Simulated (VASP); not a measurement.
# Al15H2O24 (a cell with a defect) in VASP: single point with r2SCAN

Aim: the single point of Al15H2O24 (a cell with a defect) with r2SCAN.

Everything below comes from runs of VASP 6.6.1. Logs are shortened: lines on timing, memory, paths and dates and some standing lists are left out, and cuts for length are marked.

## 1. The cell of the first run

The cell holds a defect, 41 atoms: a = 5.181 Å, b = 10.361 Å, c = 10.361 Å, α = 55.29°, β = 55.29°, γ = 55.29°.

## 2. Single point, r2SCAN

Input file POSCAR:

```
Al15H2O24
1.0
    2.4039417622      1.3879164235      4.3742070937
   -4.8078835245      2.7758328471      8.7484141875
    0.0000000000     -5.5516656942      8.7484141875
Al O H
15 24 2
Direct
    0.6784044142      0.3314221040      0.3288943926
    0.1461948110      0.0738094262      0.0752249306
    0.3544839325      0.1724433597      0.1754806708
    0.6507385500      0.3209919397      0.8284736614
    0.8437127546      0.4281167384      0.9292059813
    0.1328966432      0.0791342473      0.5706276167
    0.3545421938      0.1714741378      0.6784087583
    0.6472079028      0.8199348557      0.3239336369
    0.8458570913      0.9282141441      0.4252852783
    0.1298145907      0.5659950443      0.0920676212
    0.3396823731      0.6745427247      0.1788528525
    0.6413025530      0.8218149462      0.8261933468
    0.8520906748      0.9224612304      0.9263279827
    0.1529570876      0.5728927915      0.5653833049
    0.3396090008      0.6792762153      0.6817358385
    0.4421906394      0.0251766001      0.3754244264
    0.9474586355      0.1237364118      0.2763230420
    0.0747259950      0.3673642715      0.2103908124
    0.7524986925      0.2199442236      0.0263642093
    0.2768121451      0.2693012401      0.4640437839
    0.5570057437      0.4702010591      0.1266208263
    0.4396336858      0.0256180679      0.8773817317
    0.9423374458      0.1258657563      0.7763529564
    0.0541617452      0.3747228998      0.7187894436
    0.7438593464      0.2077537849      0.5342596621
    0.2536262528      0.2769284136      0.9648499256
    0.5441963717      0.4754758740      0.6299161796
    0.4162701743      0.5304281025      0.3740295332
    0.9387987488      0.6307693322      0.2743198552
    0.0527438311      0.8770045745      0.2223137654
    0.7450115837      0.7209568822      0.0288543378
    0.2439376638      0.7772874160      0.4736220903
    0.5576540328      0.9722793792      0.1229563056
    0.4405290358      0.5273062760      0.8773965057
    0.9435348324      0.6238695298      0.7780809941
    0.0476964281      0.8758535046      0.7233052631
    0.7417728842      0.7205897043      0.5305690571
    0.2476082731      0.7788369875      0.9700410889
    0.5461231032      0.9688298753      0.6270170819
    0.1193551238      0.3726819697      0.4105511857
    0.7263078345      0.4925638838      0.5185330173
```

Input file INCAR.step1:

```
SYSTEM = Al15H2O24
PREC = Accurate
ENCUT = 580
ISMEAR = -1
SIGMA = 0.01
LREAL = Auto
LASPH = .True.
NELM = 120
NELECT = 192.0
NBANDS = 122
GGA = PE
ALGO = Normal
EDIFF = 1E-5
LWAVE = .True.
LCHARG = .False.
GGA_COMPAT = .False.
```

Input file INCAR.step2:

```
SYSTEM = Al15H2O24
PREC = Accurate
ENCUT = 580
EDIFF = 1E-6
ISMEAR = -1
SIGMA = 0.01
LREAL = Auto
LASPH = .True.
NELM = 120
ALGO = Normal
ISIF = 2
LWAVE = .False.
LCHARG = .True.
METAGGA = R2SCAN
LMIXTAU = .True.
LELF = .True.
LVHAR = .True.
NELECT = 192.0
NBANDS = 122
ISTART = 1
GGA_COMPAT = .False.
```

Input file KPOINTS:

```
Automatic mesh
0
Gamma
  1 1 1
  0.25 0.25 0.25
```

Potentials or basis: VASP PAW PBE potentials, release 64 (Al, O, H).

Started as:

```sh
$ cat potpaw_PBE.64/Al/POTCAR potpaw_PBE.64/O/POTCAR potpaw_PBE.64/H/POTCAR > POTCAR
$ cp INCAR.step1 INCAR
$ mpirun -np 1 vasp_std > vasp.out
$ cp INCAR.step2 INCAR
$ mpirun -np 1 vasp_std > vasp.out
```

OUTCAR:

```text
SYSTEM = Al15H2O24
   PREC = Accurate
   ENCUT = 580
   EDIFF = 1E-6
   ISMEAR = -1
   LREAL = Auto
   LASPH = .True.
   NELM = 120
   ISIF = 2
   METAGGA = R2SCAN
   NELECT = 192.0
   ISTART = 1

 ion  position               nearest neighbor table
   1  0.678  0.331  0.329-  18 1.83  28 1.87  25 1.87  20 1.97  21 1.97  17 1.98   3 2.75  11 2.80
                             7 2.84  10 3.25   6 3.30   5 3.33  14 3.36   9 3.36
   2  0.146  0.074  0.075-  30 1.86  19 1.87  22 1.87  17 1.96  26 1.98  33 1.99   3 2.65   9 2.81
                            13 2.83   5 2.84   3 3.25   7 3.25  11 3.27
   3  0.354  0.172  0.175-  18 1.79  16 1.87  19 1.88  33 1.96  17 1.97  26 2.04   2 2.65   1 2.75
                             4 2.79   8 2.82   6 3.23  10 3.23   2 3.25
   4  0.651  0.321  0.828-  26 1.86  23 1.87  27 1.91  19 1.93  24 1.97  34 1.99   5 2.66   3 2.79
                             7 2.82  15 2.87  13 3.27   5 3.30
   5  0.844  0.428  0.929-  21 1.84  35 1.87  26 1.88  34 1.98  19 2.01  24 2.06   4 2.66   2 2.84
                            10 2.86  14 2.91  12 3.21   4 3.30   1 3.33
   6  0.133  0.079  0.571-  25 1.79  16 1.88  36 1.90  20 1.98  23 2.00  39 2.03   7 2.72  13 2.85
                             9 2.85   7 3.18   3 3.23  15 3.25   1 3.30
   7  0.355  0.171  0.678-  25 1.80  22 1.86  24 1.89  23 1.99  39 1.99  20 2.03   6 2.72  12 2.80
                             4 2.82   1 2.84   6 3.18   2 3.25  14 3.27
   8  0.647  0.820  0.324-  29 1.81  32 1.88  33 1.89  37 2.00  16 2.00  30 2.01   9 2.70  11 2.77
                             3 2.82  15 2.86  13 3.25   9 3.27
   9  0.846  0.928  0.425-  17 1.87  39 1.88  32 1.89  16 1.97  30 1.98  37 2.02   8 2.70   2 2.81
                            14 2.84   6 2.85   8 3.27  12 3.27   1 3.36
  10  0.130  0.566  0.092-  18 1.79  29 1.89  31 1.90  34 1.98  21 2.00  38 2.08  11 2.63   5 2.86
                            13 2.86   3 3.23   1 3.25  11 3.25  15 3.34
  11  0.340  0.675  0.179-  28 1.81  30 1.89  31 1.91  29 1.93  21 1.98  38 2.00  10 2.63   8 2.77
                             1 2.80  12 2.83  14 3.17  10 3.25   2 3.27
  12  0.641  0.822  0.826-  38 1.84  35 1.88  39 1.88  31 1.98  22 1.99  36 2.00  13 2.68  15 2.79
                             7 2.80  11 2.83   5 3.21  13 3.23   9 3.27
  13  0.852  0.922  0.926-  38 1.85  33 1.87  23 1.91  36 1.96  31 1.98  22 2.00  12 2.68   2 2.83
                             6 2.85  10 2.86  12 3.23   8 3.25   4 3.27
  14  0.153  0.573  0.565-  28 1.79  37 1.88  24 1.89  32 1.99  27 2.00  35 2.06  15 2.77   9 2.84
                             5 2.91  11 3.17   7 3.27  15 3.30   1 3.36
  15  0.340  0.679  0.682-  36 1.84  34 1.87  37 1.87  35 1.97  27 1.99  32 2.02  14 2.77  12 2.79
                             8 2.86   4 2.87   6 3.25  14 3.30  10 3.34
  16  0.442  0.025  0.375-   3 1.87   6 1.88   9 1.97   8 2.00
  17  0.947  0.124  0.276-   9 1.87   2 1.96   3 1.97   1 1.98
  18  0.075  0.367  0.210-   3 1.79  10 1.79   1 1.83
[... 6 lines left out ...]
  25  0.744  0.208  0.534-   6 1.79   7 1.80   1 1.87
  26  0.254  0.277  0.965-   4 1.86   5 1.88   2 1.98   3 2.04
  27  0.544  0.475  0.630-  41 0.99   4 1.91  15 1.99  14 2.00
  28  0.416  0.530  0.374-  14 1.79  11 1.81   1 1.87
  29  0.939  0.631  0.274-   8 1.81  10 1.89  11 1.93
  30  0.053  0.877  0.222-   2 1.86  11 1.89   9 1.98   8 2.01
  31  0.745  0.721  0.029-  10 1.90  11 1.91  13 1.98  12 1.98
  32  0.244  0.777  0.474-   8 1.88   9 1.89  14 1.99  15 2.02
  33  0.558  0.972  0.123-  13 1.87   8 1.89   3 1.96   2 1.99
  34  0.441  0.527  0.877-  15 1.87  10 1.98   5 1.98   4 1.99
  35  0.944  0.624  0.778-   5 1.87  12 1.88  15 1.97  14 2.06
  36  0.048  0.876  0.723-  15 1.84   6 1.90  13 1.96  12 2.00
  37  0.742  0.721  0.531-  15 1.87  14 1.88   8 2.00   9 2.02
  38  0.248  0.779  0.970-  12 1.84  13 1.85  11 2.00  10 2.08
  39  0.546  0.969  0.627-   9 1.88  12 1.88   7 1.99   6 2.03
  40  0.119  0.373  0.411-  20 0.98
  41  0.726  0.493  0.519-  27 0.99

  LATTYP: Found a base centered monoclinic cell.
 ALAT       =    14.1357249094
 B/A-ratio  =     0.6802457681
 C/A-ratio  =     0.3664920514
 COS(beta)  =    -0.1016821369

  Lattice vectors:

 A1 = (   7.2118252867,  -1.3879164236,  -4.3742070938)
 A2 = (   2.4039417622,   6.9395821177,  -4.3742070938)
 A3 = (   2.4039417622,   1.3879164235,   4.3742070937)

Analysis of symmetry for initial positions (statically):
=====================================================================
 Subroutine PRICEL returns:
 Original cell was already a primitive cell.

 Routine SETGRP: Setting up the symmetry group for a
 base centered monoclinic supercell.

 Subroutine GETGRP returns: Found  1 space group operations
 (whereof  1 operations were pure point group operations)
 out of a pool of  4 trial point group operations.

The static configuration has the point symmetry C_1 .

Analysis of symmetry for dynamics (positions and initial velocities):
=====================================================================
 Subroutine PRICEL returns:
 Original cell was already a primitive cell.

 Routine SETGRP: Setting up the symmetry group for a
[... 114 lines left out ...]

 KPOINTS: Automatic mesh

Automatic generation of k-mesh.
 Grid dimensions read from file:
 generate k-points for:    1    1    1

 Generating k-lattice:

  Cartesian coordinates                     Fractional coordinates (reciprocal lattice)
     0.207991728  0.120084080  0.076204287     1.000000000  0.000000000  0.000000000
    -0.103995864  0.060042040  0.038102144     0.000000000  1.000000000 -0.000000000
    -0.000000000 -0.120084080  0.038102144    -0.000000000 -0.000000000  1.000000000

  Length of vectors
     0.251967931  0.125983966  0.125983966

  Shift w.r.t. Gamma in fractional coordinates (k-lattice)
     0.250000000  0.250000000  0.250000000

 Subroutine IBZKPT returns following result:
 ===========================================

 Found      1 irreducible k-points:

 Following reciprocal coordinates:
            Coordinates               Weight
  0.250000  0.250000  0.250000      2.000000
   k-points           NKPTS =      1   k-points in BZ     NKDIM =      1   number of bands    NBANDS=    122
   number of dos      NEDOS =    301   number of ions     NIONS =     41
   total plane-waves  NPLWV = 296352
   dimension x,y,z NGX =    42 NGY =   84 NGZ =   84
   dimension x,y,z NGXF=    84 NGYF=  168 NGZF=  168
   ions per type =              15  24   2
   NGX,Y,Z   is equivalent  to a cutoff of  13.48, 13.48, 13.48 a.u.
   NGXF,Y,Z  is equivalent  to a cutoff of  26.96, 26.96, 26.96 a.u.
 SYSTEM =  Al15H2O24
   PREC   = accura    normal or accurate (medium, high low for compatibility)
   ISTART =      1    job   : 0-new  1-cont  2-samecut
   ICHARG =      0    charge: 1-file 2-atom 10-const
   ISPIN  =      1    spin polarized calculation?
   LNONCOLLINEAR =      F non collinear calculations
   LSORBIT =      F    spin-orbit coupling
   LASPH  =      T    aspherical Exc in radial PAW
   ENCUT  =  580.0 eV  42.63 Ry    6.53 a.u.  10.17 20.35 20.35*2*pi/ulx,y,z
   NELM   =    120;   NELMIN=  2; NELMDL=  0     # of ELM steps
   EDIFF  = 0.1E-05   stopping-criterion for ELM
   LREAL  =      T    real-space projection
   EDIFFG = 0.1E-04   stopping-criterion for IOM
   NSW    =      0    number of steps for IOM
[... 5 lines left out ...]
   TEBEG  =    0.0;   TEEND  =   0.0 temperature during run
   PSTRESS=    0.0 pullay stress
   NELECT =     192.0000    total number of electrons
   NUPDOWN=      -1.0000    fix difference up-down
   EMIN   =  10.00;   EMAX   =-10.00  energy-range for DOS
   EFERMI =   0.00;   METHOD = LEGACY
   ISMEAR =    -1;   SIGMA  =   0.01  broadening in eV -4-tet -1-fermi 0-gaus
   EFERMI_NEDOS =   21; number of points for ismear=-14 and -15
   IALGO  =     38    algorithm
   IMIX   =      4    mixing-type and parameters
     AMIX     =   0.40;   BMIX     =  1.00
     AMIX_MAG =   1.60;   BMIX_MAG =  1.00
  volume/ion in A,a.u.               =       8.54        57.65
  Fermi-wavevector in a.u.,A,eV,Ry     =   1.339808  2.531870 24.423627  1.795086
  Thomas-Fermi vector in A             =   2.468171
   LORBIT       =      0    0 simple, 1 ext, 2 COOP (PROOUT), +10 PAW based schemes
   METAGGA = R2SCAN    functional components
   LHFCALC =     F    Hartree Fock is set to
   AEXX    =    0.0000 exact exchange contribution
   IVDW    =     0    specifies the selected vdW correction
   LEPSILON=     F    determine dielectric tensor
   LRPA    =     F    only Hartree local field effects (RPA)
 non-spin polarized calculation
  energy-cutoff  :      580.00
  volume of cell :      350.27
 maximum number of plane-waves:     11107
 NGX is ok and might be reduce to    40

 number of electron     192.0000005 magnetization

 Free energy of the ion-electron system (eV)
  ---------------------------------------------------
  ext. energy  EPLUGINS =         0.00000000
  ---------------------------------------------------
  free energy    TOTEN  =      -372.31701636 eV

  energy without entropy =     -372.31701636  energy(sigma->0) =     -372.31701636

 E-fermi :   5.8499     XC(G=0): -11.9993

 val. band max:        5.5472826028   @ k =   0.2500   0.2500   0.2500
 cond. band min:      12.4794642409   @ k =   0.2500   0.2500   0.2500
 fundamental gap:      6.9321816381
 Fermi energy:         5.8499419546

 k-point     1 :       0.2500    0.2500    0.2500
  band No.  band energies     occupation
      1     -15.4233      2.00000
      2     -14.8655      2.00000
      3     -14.4457      2.00000
      4     -13.8764      2.00000
      5     -13.8173      2.00000
      6     -13.6486      2.00000
[... 100 lines left out ...]
    107      15.8657      0.00000
    108      15.9351      0.00000
 [bands above 108 left out]

------------------------ aborting loop because EDIFF is reached ----------------------------------------

  FORCE on cell =-STRESS in cart. coord.  units (eV):
  Direction    XX          YY          ZZ          XY          YZ          ZX
  --------------------------------------------------------------------------------------
  -------------------------------------------------------------------------------------
  Total       -1.8954593     -5.8054056      0.7479120      0.4889493      0.9546968      0.5509116
  in kB       -8.6701619    -26.5549392      3.4210800      2.2365394      4.3669498      2.5199660
  external PRESSURE =     -10.6013404 kB  Pullay stress =       0.0000000 kB

 VOLUME and BASIS-vectors are now :
 -----------------------------------------------------------------------------
  energy-cutoff  :      580.00
  volume of cell :      350.27
      direct lattice vectors                 reciprocal lattice vectors
     2.403941762  1.387916424  4.374207094     0.207991728  0.120084080  0.076204287
    -4.807883525  2.775832847  8.748414187    -0.103995864  0.060042040  0.038102144
     0.000000000 -5.551665694  8.748414187    -0.000000000 -0.120084080  0.038102144

 POSITION                                       TOTAL-FORCE (eV/Angst)
 -----------------------------------------------------------------------------------
      0.03741      0.03563      8.74420        -0.014489     -0.016488      0.057954
     -0.00342     -0.00983      1.94330        -0.003266      0.001915      0.034338
      0.02307     -0.00354      4.59437        -0.014170     -0.017292     -0.021347
      0.02105     -2.80522     12.90247         0.013467      0.003743      0.017021
     -0.03010     -2.79926     15.56500         0.002682     -0.003106     -0.034059
     -0.06099     -2.76382      6.26570        -0.014794     -0.004257      0.045216
[... 33 lines left out ...]
     -1.50489     -1.07909      7.37413         0.272204     -0.117423      0.049551
     -0.62219     -0.50339     12.02252        -0.074942     -0.261465     -0.013277
 -----------------------------------------------------------------------------------
    total drift:                                0.004185      0.004629      0.008143

  FREE ENERGIE OF THE ION-ELECTRON SYSTEM (eV)
  ---------------------------------------------------
  free  energy   TOTEN  =      -372.3170163631 eV

  energy  without entropy=     -372.3170163631  energy(sigma->0) =     -372.31701636
```

Wall time 12 min (1 thread of Intel Xeon (Emerald Rapids), shared host); peak memory 0.71 GiB.

Results:

```
Free energy   : -372.3170 eV
Largest force : 0.301 eV/Å
```

Forces in eV/Å, atoms in the order of the input:
```
Al  -0.014 -0.016  0.058
Al  -0.003  0.002  0.034
Al  -0.014 -0.017 -0.021
Al   0.013  0.004  0.017
Al   0.003 -0.003 -0.034
Al  -0.015 -0.004  0.045
Al   0.012  0.023 -0.037
Al   0.011  0.001  0.031
Al  -0.014  0.004 -0.046
Al   0.000 -0.038  0.028
Al   0.026 -0.037 -0.031
Al  -0.010 -0.006  0.043
Al  -0.002  0.006 -0.047
Al   0.031  0.018  0.028
Al  -0.008 -0.008 -0.044
O    0.034  0.013 -0.007
O    0.082  0.046 -0.004
O    0.029  0.045 -0.105
O   -0.022  0.033 -0.019
O   -0.154  0.007  0.019
O   -0.057  0.046 -0.002
O    0.032  0.013 -0.008
O    0.016  0.025  0.016
O   -0.012 -0.037 -0.026
O    0.042 -0.060 -0.096
O    0.011 -0.044  0.018
O   -0.019  0.147  0.095
O   -0.077  0.003 -0.110
O   -0.074  0.233  0.114
O   -0.013 -0.027 -0.003
O   -0.034  0.033 -0.004
O    0.013 -0.017 -0.014
O   -0.038 -0.006 -0.001
O    0.051  0.019  0.005
O   -0.007 -0.002  0.023
O    0.005 -0.044 -0.005
O   -0.007  0.024 -0.013
O    0.004 -0.011  0.031
O   -0.016  0.016  0.035
H    0.272 -0.117  0.050
H   -0.075 -0.261 -0.013
```

Caveat: the k points lie up to 1.22 Å⁻¹ apart, too coarse for converged energies, forces and pressures; the cell carries a net charge on a neutralising background, which shifts energy and pressure; the cell is charged against a uniform background, so pressure and absolute levels hang on convention; the PAW data sets were made with another functional, which shifts forces and pressure a little.
